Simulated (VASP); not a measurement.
Write the native input for VASP 6.6.1 that does the following.

```yaml
Task: single point
Functional: PBE
Potentials_or_basis: VASP PAW PBE potentials, release 64 (Li_sv, H)
Cutoff: 650 eV
k_mesh: 2 × 2 × 2, shifted
Occupations: fermi-dirac, width 0.0388 eV
Spin: no spin polarisation
Dipole_correction: no
Further_INCAR_settings: LREAL = Auto; ALGO = Normal; EDIFF = 1e-06; NBANDS = 30; ISYM = -1
```

The structure of LiH lies in POSCAR:

```
LiH
1.0
   -4.0785050826     -4.0785050826      0.0000000000
   -4.0785050826      0.0000000000     -4.0785050826
    0.0000000000     -4.0785050826     -4.0785050826
Li H
8 8
Direct
    0.4774721278      0.4812955875      0.5390640579
    0.0036892194      0.4706434002      0.5258673108
    0.4837912323      0.0019857766      0.5069891929
   -0.0245912407     -0.0007285758      0.5003246186
    0.5003670361      0.4957042983      0.0218017382
   -0.0117459704      0.5077919380      0.0012639435
    0.4788864941      0.0290898252      0.0279705426
   -0.0301747816      0.0028608521      0.0295586244
    0.1948255510      0.3162232175      0.2446952939
    0.7712271865      0.2316010354      0.2110260948
    0.2439891529      0.8106433443      0.2367904368
    0.7403744605      0.7356489545      0.2914665977
    0.2427774344      0.2580938306      0.7787215991
    0.7279388991      0.2254138419      0.7520832849
    0.2834762926      0.7228843511      0.7499192567
    0.7254667924      0.7484369734      0.7480456535
```

This cell differs from its parent crystal: dynamics (nvt langevin) at 450 K, volume x 1.01, from the last frame before.

One way to write it, as run:

INCAR

```
SYSTEM = LiH
PREC = Accurate ; ENCUT = 650
EDIFF = 1E-6 ; ISMEAR = -1
SIGMA = 0.0388 ; LREAL = Auto
LASPH = .True. ; NELM = 120
ALGO = Normal ; ISIF = 2
LWAVE = .False. ; LCHARG = .False.
GGA = PE ; NBANDS = 30
GGA_COMPAT = .False. ; ISYM = -1
```

KPOINTS

```
explicit points
4
Reciprocal
  0.25000000   0.25000000   0.25000000 2
  0.25000000   0.25000000   0.75000000 2
  0.25000000   0.75000000   0.25000000 2
  0.25000000   0.75000000   0.75000000 2
```

Potentials or basis: VASP PAW PBE potentials, release 64 (Li_sv, H).

Run with:

```console
$ cat potpaw_PBE.64/Li_sv/POTCAR potpaw_PBE.64/H/POTCAR > POTCAR
$ mpirun -np 1 vasp_std > vasp.out
```

Results of the run:

```
Pressure               : -1.0 GPa
Largest force          : 0.958 eV/Å
Band gap on the k mesh : 4.11 eV
```

Caveat: the atoms stand as in a frame of molecular dynamics; a shifted mesh leaves out Γ, where band edges can lie.

Wall time 48 s on 1 thread of Intel(R) Xeon(R) Platinum 8488C (Sapphire Rapids) (shared host), peak memory 0.31 GiB.
